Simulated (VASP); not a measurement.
Cu2O:

```
O Cu
1.0
     0.00000    2.54655    2.54655
     2.54655    0.00000    2.54655
     2.54655    2.54655    0.00000
O Cu
1 2
Direct
  0.00000 0.00000 0.00000
  0.25000 0.25000 0.25000
  0.75000 0.75000 0.75000
```

Base run:

| Item | Value |
| --- | --- |
| Program | VASP 6.6.1 |
| Functional | r2SCAN |
| Potentials or basis | VASP PAW PBE potentials, release 64 (O, Cu) |
| Cutoff | 660 eV |
| k mesh | 8 × 8 × 8 |
| Occupations | fermi-dirac, width 0.02 eV |
| Spin | no spin polarisation |

Its results: band gap on the k mesh zero (bands 14 and 15 overlap by 0.07 eV); pressure 0.4 GPa.

Problem. The run is repeated on the same cell with these changes: functional from r2SCAN to PBE; cutoff from 660 eV to 600 eV. What comes out?

Solution. Band gap on the k mesh zero (bands 14 and 15 overlap by 0.07 eV); pressure 6.2 GPa.

Caveats: the structure was generated, so it needn't be the stable form of Cu2O; semilocal functionals underestimate gaps, and a narrow one can read as zero; the PAW data sets were made with another functional, which shifts forces and pressure a little (at least some runs); the cell stands under pressure (at least some runs).

Wall times with 3 atoms in the input: PBE single point, 63 s; r2SCAN single point, 3.3 min. They ran on one MPI rank of Intel Xeon 8259CL. Launch command: `mpirun -np 1 vasp_std > vasp.out`. The times give a sense of scale, and aren't a controlled comparison. The hosts were shared, so the times are rough.
